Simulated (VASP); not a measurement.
# SnO2 (P4_2/mnm) in VASP: notebook

Runs on SnO2. Level: LDA. Tasks: single point.

Everything below comes from runs of VASP 6.6.1. Logs are shortened: lines on timing, memory, paths and dates and some standing lists are left out, and cuts for length are marked.

## 1. The cell of the first run

Symmetry: P4_2/mnm, No. 136, tetragonal system. Conventional cell: a = 4.765 Å, b = 4.765 Å, c = 3.207 Å, α = 90.00°, β = 90.00°, γ = 90.00°. Sn (site symmetry mmm) has 6 O at 2.06 to 2.07 Å within 2.7 Å. O (site symmetry m2m) has 3 Sn at 2.06 to 2.07 Å and 1 O at 2.61 Å within 2.7 Å.

## 2. Single point, LDA

The input, INCAR:

```
PREC = Accurate ; ENCUT = 600
EDIFF = 1E-6 ; ISMEAR = 0
SIGMA = 0.1 ; LREAL = F
LASPH = T ; NELM = 120
ALGO = Normal ; ISIF = 2
LWAVE = F ; LCHARG = F
GGA = CA ; NBANDS = 35
GGA_COMPAT = F
```

The input, KPOINTS:

```
Automatic mesh
0
Gamma
  4 4 6
```

The input, POSCAR:

```
SnO2
1.0
    4.7648180400      0.0000000000      0.0000000000
    0.0000000000      4.7648180400      0.0000000000
    0.0000000000      0.0000000000      3.2074997700
Sn O
2 4
Direct
    0.5000000000      0.5000000000      0.5000000000
    0.0000000000      0.0000000000      0.0000000000
    0.1940277000      0.8059723000      0.5000000000
    0.8059723000      0.1940277000      0.5000000000
    0.3059723000      0.3059723000      0.0000000000
    0.6940277000      0.6940277000      0.0000000000
```

Potentials or basis: VASP PAW LDA potentials, release 64 (Sn_d, O).

The run is started by

```bash
cat potpaw_LDA.64/Sn_d/POTCAR potpaw_LDA.64/O/POTCAR > POTCAR
mpirun -np 1 vasp_std > vasp.out
```

OUTCAR:

```text
PREC = Accurate
   ENCUT = 600
   EDIFF = 1E-6
   ISMEAR = 0
   LREAL = F
   LASPH = T
   NELM = 120
   ISIF = 2
   GGA = CA

 ion  position               nearest neighbor table
   1  0.500  0.500  0.500-   3 2.06   4 2.06   5 2.07   6 2.07   5 2.07   6 2.07   2 3.73   2 3.73
                             2 3.73   2 3.73   2 3.73   2 3.73   2 3.73   2 3.73
   2  0.000  0.000  0.000-   5 2.06   6 2.06   3 2.07   4 2.07   3 2.07   4 2.07   1 3.73   1 3.73
                             1 3.73   1 3.73   1 3.73   1 3.73   1 3.73   1 3.73
   3  0.194  0.806  0.500-   1 2.06   2 2.07   2 2.07
   4  0.806  0.194  0.500-   1 2.06   2 2.07   2 2.07
   5  0.306  0.306  0.000-   2 2.06   1 2.07   1 2.07
   6  0.694  0.694  0.000-   2 2.06   1 2.07   1 2.07

  LATTYP: Found a simple tetragonal cell.
 ALAT       =     4.7648180400
 C/A-ratio  =     0.6731631183

  Lattice vectors:

 A1 = (   4.7648180400,   0.0000000000,   0.0000000000)
 A2 = (   0.0000000000,   4.7648180400,   0.0000000000)
 A3 = (   0.0000000000,   0.0000000000,   3.2074997700)

Analysis of symmetry for initial positions (statically):
=====================================================================
 Subroutine PRICEL returns:
 Original cell was already a primitive cell.

 Routine SETGRP: Setting up the symmetry group for a
 simple tetragonal supercell.

 Subroutine GETGRP returns: Found 16 space group operations
 (whereof  8 operations were pure point group operations)
 out of a pool of 16 trial point group operations.

The static configuration has the point symmetry D_2h.
 The point group associated with its full space group is D_4h.

Analysis of symmetry for dynamics (positions and initial velocities):
=====================================================================
 Subroutine PRICEL returns:
 Original cell was already a primitive cell.

 Routine SETGRP: Setting up the symmetry group for a
 simple tetragonal supercell.

 Subroutine GETGRP returns: Found 16 space group operations
 (whereof  8 operations were pure point group operations)
 out of a pool of 16 trial point group operations.

The dynamic configuration has the point symmetry D_2h.
 The point group associated with its full space group is D_4h.

 Subroutine INISYM returns: Found 16 space group operations
 (whereof  8 operations are pure point group operations),
 and found     1 'primitive' translations

----------------------------------------------------------------------------------------

                                     Primitive cell

  volume of cell :      72.8214

  direct lattice vectors                    reciprocal lattice vectors
     4.764818040  0.000000000  0.000000000     0.209871603  0.000000000  0.000000000
     0.000000000  4.764818040  0.000000000     0.000000000  0.209871603  0.000000000
     0.000000000  0.000000000  3.207499770     0.000000000  0.000000000  0.311769313

  length of vectors
     4.764818040  4.764818040  3.207499770     0.209871603  0.209871603  0.311769313

  position of ions in fractional coordinates (direct lattice)
     0.500000000  0.500000000  0.500000000
     0.000000000  0.000000000  0.000000000
     0.194027700  0.805972300  0.500000000
     0.805972300  0.194027700  0.500000000
     0.305972300  0.305972300  0.000000000
     0.694027700  0.694027700  0.000000000

  ion indices of the primitive-cell ions
   primitive index   ion index
                 1           1
                 2           2
                 3           3
                 4           4
                 5           5
                 6           6

----------------------------------------------------------------------------------------

 KPOINTS: Automatic mesh

Automatic generation of k-mesh.
 Grid dimensions read from file:
 generate k-points for:    4    4    6

 Generating k-lattice:

  Cartesian coordinates                     Fractional coordinates (reciprocal lattice)
     0.052467901  0.000000000  0.000000000     0.250000000  0.000000000  0.000000000
     0.000000000  0.052467901  0.000000000     0.000000000  0.250000000  0.000000000
     0.000000000  0.000000000  0.051961552     0.000000000  0.000000000  0.166666667

  Length of vectors
     0.052467901  0.052467901  0.051961552

  Shift w.r.t. Gamma in fractional coordinates (k-lattice)
     0.000000000  0.000000000  0.000000000

 Subroutine IBZKPT returns following result:
 ===========================================

 Found     24 irreducible k-points:

 Following reciprocal coordinates:
            Coordinates               Weight
  0.000000  0.000000  0.000000      1.000000
  0.250000  0.000000  0.000000      4.000000
  0.500000  0.000000  0.000000      2.000000
  0.250000  0.250000  0.000000      4.000000
  0.500000  0.250000  0.000000      4.000000
  0.500000  0.500000  0.000000      1.000000
[... 16 lines left out ...]
  0.500000  0.250000  0.500000      4.000000
  0.500000  0.500000  0.500000      1.000000
   k-points           NKPTS =     24   k-points in BZ     NKDIM =     24   number of bands    NBANDS=     35
   number of dos      NEDOS =    301   number of ions     NIONS =      6
   total plane-waves  NPLWV =  44800
   dimension x,y,z NGX =    40 NGY =   40 NGZ =   28
   dimension x,y,z NGXF=    80 NGYF=   80 NGZF=   56
   ions per type =               2   4
   NGX,Y,Z   is equivalent  to a cutoff of  13.96, 13.96, 14.51 a.u.
   NGXF,Y,Z  is equivalent  to a cutoff of  27.91, 27.91, 29.03 a.u.
 SYSTEM =  unknown system
   PREC   = accura    normal or accurate (medium, high low for compatibility)
   ISTART =      0    job   : 0-new  1-cont  2-samecut
   ICHARG =      2    charge: 1-file 2-atom 10-const
   ISPIN  =      1    spin polarized calculation?
   LNONCOLLINEAR =      F non collinear calculations
   LSORBIT =      F    spin-orbit coupling
   LASPH  =      T    aspherical Exc in radial PAW
   ENCUT  =  600.0 eV  44.10 Ry    6.64 a.u.   9.52  9.52  6.41*2*pi/ulx,y,z
   NELM   =    120;   NELMIN=  2; NELMDL= -5     # of ELM steps
   EDIFF  = 0.1E-05   stopping-criterion for ELM
   LREAL  =      F    real-space projection
   EDIFFG = 0.1E-04   stopping-criterion for IOM
   NSW    =      0    number of steps for IOM
   IBRION =     -1    ionic relax: 0-MD 1-quasi-New 2-CG
   NFREE  =      0    steps in history (QN), initial steepest desc. (CG)
   ISIF   =      2    stress and relaxation
   ISYM   =      2    0-nonsym 1-usesym 2-fastsym
   POTIM  = 0.5000    time-step for ionic-motion
   TEBEG  =    0.0;   TEEND  =   0.0 temperature during run
   PSTRESS=    0.0 pullay stress
   NELECT =      52.0000    total number of electrons
   NUPDOWN=      -1.0000    fix difference up-down
   EMIN   =  10.00;   EMAX   =-10.00  energy-range for DOS
   EFERMI =   0.00;   METHOD = LEGACY
   ISMEAR =     0;   SIGMA  =   0.10  broadening in eV -4-tet -1-fermi 0-gaus
   EFERMI_NEDOS =   21; number of points for ismear=-14 and -15
   IALGO  =     38    algorithm
   IMIX   =      4    mixing-type and parameters
     AMIX     =   0.40;   BMIX     =  1.00
     AMIX_MAG =   1.60;   BMIX_MAG =  1.00
  volume/ion in A,a.u.               =      12.14        81.90
  Fermi-wavevector in a.u.,A,eV,Ry     =   1.463265  2.765169 29.132021  2.141143
  Thomas-Fermi vector in A             =   2.579380
   LORBIT       =      0    0 simple, 1 ext, 2 COOP (PROOUT), +10 PAW based schemes
   GGA     = CA    functional components
   LHFCALC =     F    Hartree Fock is set to
   AEXX    =    0.0000 exact exchange contribution
   IVDW    =     0    specifies the selected vdW correction
   LEPSILON=     F    determine dielectric tensor
   LRPA    =     F    only Hartree local field effects (RPA)
 non-spin polarized calculation
 Gauss-broadening in eV      SIGMA  =   0.10
  energy-cutoff  :      600.00
  volume of cell :       72.82
 maximum number of plane-waves:      2449
 NGX is ok and might be reduce to    40

 number of electron      52.0000006 magnetization

 Free energy of the ion-electron system (eV)
  ---------------------------------------------------
  ext. energy  EPLUGINS =         0.00000000
  ---------------------------------------------------
  free energy    TOTEN  =       -42.27698497 eV

  energy without entropy =      -42.27698497  energy(sigma->0) =      -42.27698497

 E-fermi :   6.1332     XC(G=0): -11.7080

 val. band max:        5.6580214088   @ k =   0.0000   0.0000   0.0000
 cond. band min:       6.5928901270   @ k =   0.0000   0.0000   0.0000
 fundamental gap:      0.9348687181
 Fermi energy:         6.1331953138

 k-point     1 :       0.0000    0.0000    0.0000
  band No.  band energies     occupation
      1     -15.3241      2.00000
      2     -14.5993      2.00000
      3     -14.3568      2.00000
      4     -14.3363      2.00000
      5     -14.3363      2.00000
      6     -14.2556      2.00000
[... 27 lines left out ...]
     34      17.3301      0.00000
     35      17.8683      0.00000

 k-point     2 :       0.2500    0.0000    0.0000
  band No.  band energies     occupation
      1     -15.2343      2.00000
      2     -14.7074      2.00000
      3     -14.3549      2.00000
      4     -14.3327      2.00000
      5     -14.3325      2.00000
      6     -14.3111      2.00000
[... 27 lines left out ...]
     34      17.3928      0.00000
     35      17.8073      0.00000

 k-point     3 :       0.5000    0.0000    0.0000
  band No.  band energies     occupation
      1     -14.9900      2.00000
      2     -14.9900      2.00000
      3     -14.3467      2.00000
      4     -14.3467      2.00000
      5     -14.3287      2.00000
      6     -14.3287      2.00000
[... 27 lines left out ...]
     34      17.7025      0.00000
     35      17.7469      0.00000
[... 723 lines left out ...]
 k-point    23 :       0.5000    0.2500    0.5000
  band No.  band energies     occupation
      1     -15.1796      2.00000
      2     -15.1796      2.00000
      3     -14.4835      2.00000
      4     -14.4835      2.00000
      5     -14.2062      2.00000
      6     -14.2062      2.00000
[... 27 lines left out ...]
     34      16.7697      0.00000
     35      18.0972      0.00000

 k-point    24 :       0.5000    0.5000    0.5000
  band No.  band energies     occupation
      1     -15.0805      2.00000
      2     -15.0805      2.00000
      3     -14.6411      2.00000
      4     -14.6411      2.00000
      5     -14.2023      2.00000
      6     -14.2023      2.00000
[... 27 lines left out ...]
     34      16.3778      0.00000
     35      18.4254      0.00000

------------------------ aborting loop because EDIFF is reached ----------------------------------------

  FORCE on cell =-STRESS in cart. coord.  units (eV):
  Direction    XX          YY          ZZ          XY          YZ          ZX
  --------------------------------------------------------------------------------------
  -------------------------------------------------------------------------------------
  Total       -1.7410373     -1.7410373     -1.8160868      0.0000000      0.0000000      0.0000000
  in kB      -38.3053458    -38.3053458    -39.9565438      0.0000000      0.0000000      0.0000000
  external PRESSURE =     -38.8557451 kB  Pullay stress =       0.0000000 kB

 VOLUME and BASIS-vectors are now :
 -----------------------------------------------------------------------------
  energy-cutoff  :      600.00
  volume of cell :       72.82
      direct lattice vectors                 reciprocal lattice vectors
     4.764818040  0.000000000  0.000000000     0.209871603  0.000000000  0.000000000
     0.000000000  4.764818040  0.000000000     0.000000000  0.209871603  0.000000000
     0.000000000  0.000000000  3.207499770     0.000000000  0.000000000  0.311769313

 POSITION                                       TOTAL-FORCE (eV/Angst)
 -----------------------------------------------------------------------------------
      2.38241      2.38241      1.60375         0.000000     -0.000000     -0.000000
      0.00000      0.00000      0.00000         0.000000     -0.000000     -0.000000
      0.92451      3.84031      1.60375        -0.042951      0.042951     -0.000000
      3.84031      0.92451      1.60375         0.042951     -0.042951     -0.000000
      1.45790      1.45790      0.00000         0.042951      0.042951      0.000000
      3.30692      3.30692      0.00000        -0.042951     -0.042951     -0.000000
 -----------------------------------------------------------------------------------
    total drift:                                0.000000     -0.000000     -0.000000

  FREE ENERGIE OF THE ION-ELECTRON SYSTEM (eV)
  ---------------------------------------------------
  free  energy   TOTEN  =       -42.2769849713 eV

  energy  without entropy=      -42.2769849713  energy(sigma->0) =      -42.27698497
```

Wall time 50 s (1 thread of Intel Xeon (Emerald Rapids), shared host); peak memory 0.2 GiB.

Results:

```
Free energy            : -42.2770 eV
Pressure               : -3.9 GPa
Largest force          : 0.061 eV/Å
Band gap on the k mesh : 0.93 eV
```

Forces on the atoms (eV/Å):
```
Sn   0.000  0.000  0.000
Sn   0.000  0.000  0.000
O   -0.043  0.043  0.000
O    0.043 -0.043  0.000
O    0.043  0.043  0.000
O   -0.043 -0.043  0.000
```

Caveat: the cell stands under tension; spin-orbit coupling is left out, which moves the levels of the heavy elements.

## 3. Single point, LDA

This run uses another cell than the first one, of 11.86 Å³/atom.

The input, INCAR:

```
SYSTEM = SnO2
PREC = Accurate
ENCUT = 600
EDIFF = 1E-6
ISMEAR = 0
SIGMA = 0.02
LREAL = .FALSE.
LASPH = .TRUE.
NELM = 120
ALGO = Normal
ISIF = 2
LWAVE = .FALSE.
LCHARG = .FALSE.
GGA = CA
NBANDS = 35
GGA_COMPAT = .FALSE.
```

The input, KPOINTS:

```
regular mesh
0
G
  6 6 8
  0 0 0
```

The input, POSCAR:

```
SnO2
1.0
    4.7223298057      0.0000000000      0.0000000000
    0.0000000000      4.7223298057      0.0000000000
    0.0000000000      0.0000000000      3.1904749623
Sn O
2 4
Direct
    0.5000000000      0.5000000000      0.5000000000
    0.0000000000      0.0000000000      0.0000000000
    0.1939320871      0.8060679129      0.5000000000
    0.8060679129      0.1939320871      0.5000000000
    0.3060679129      0.3060679129      0.0000000000
    0.6939320871      0.6939320871      0.0000000000
```

Potentials or basis: VASP PAW LDA potentials, release 64 (Sn_d, O).

The run is started by

```bash
cat potpaw_LDA.64/Sn_d/POTCAR potpaw_LDA.64/O/POTCAR > POTCAR
mpirun -np 1 vasp_std > vasp.out
```

Run time: 1.8 min. Hardware: 1 thread of Intel Xeon (Emerald Rapids), shared host; peak memory 0.25 GiB.

Results (log left out):

```yaml
Free_energy: -42.2906 eV
Pressure: 0.9 GPa
Largest_force: 0.020 eV/Å
Band_gap_on_the_k_mesh: 1.20 eV
```

Forces in eV/Å, atoms in the order of the input:
```
Sn   0.000  0.000  0.000
Sn   0.000  0.000  0.000
O    0.014 -0.014  0.000
O   -0.014  0.014  0.000
O   -0.014 -0.014  0.000
O    0.014  0.014  0.000
```

Stress tensor (GPa, compression positive):
```
0.72 0.00 0.00
0.00 0.72 0.00
0.00 0.00 1.15
```

Levels at points of the mesh, in eV from the valence-band top:
| k point | band 22 | band 23 | band 24 | band 25 | band 26 | band 27 | band 28 | band 29 | band 30 | band 31 |
| --- | --- | --- | --- | --- | --- | --- | --- | --- | --- | --- |
| (0.00, 0.00, 0.00) | -1.28 | -1.28 | -0.81 | -0.81 | 0.00 | 1.20 | 5.96 | 6.08 | 6.08 | 10.11 |
| (0.50, 0.00, 0.00) | -2.03 | -1.24 | -1.24 | -0.65 | -0.65 | 4.36 | 4.36 | 6.83 | 6.83 | 10.83 |
| (0.50, 0.50, 0.00) | -2.07 | -1.36 | -1.36 | -0.92 | -0.92 | 4.74 | 4.74 | 7.33 | 7.33 | 10.84 |
| (0.00, 0.00, 0.50) | -2.71 | -1.73 | -1.73 | -1.29 | -1.29 | 6.07 | 6.07 | 9.54 | 9.54 | 10.40 |
| (0.50, 0.00, 0.50) | -1.79 | -1.14 | -1.14 | -0.72 | -0.72 | 6.36 | 6.36 | 7.90 | 7.90 | 10.76 |
| (0.50, 0.50, 0.50) | -2.44 | -0.99 | -0.99 | -0.85 | -0.85 | 4.73 | 4.73 | 8.65 | 8.65 | 10.77 |

Caveat: spin-orbit coupling is left out, which moves the levels of the heavy elements.
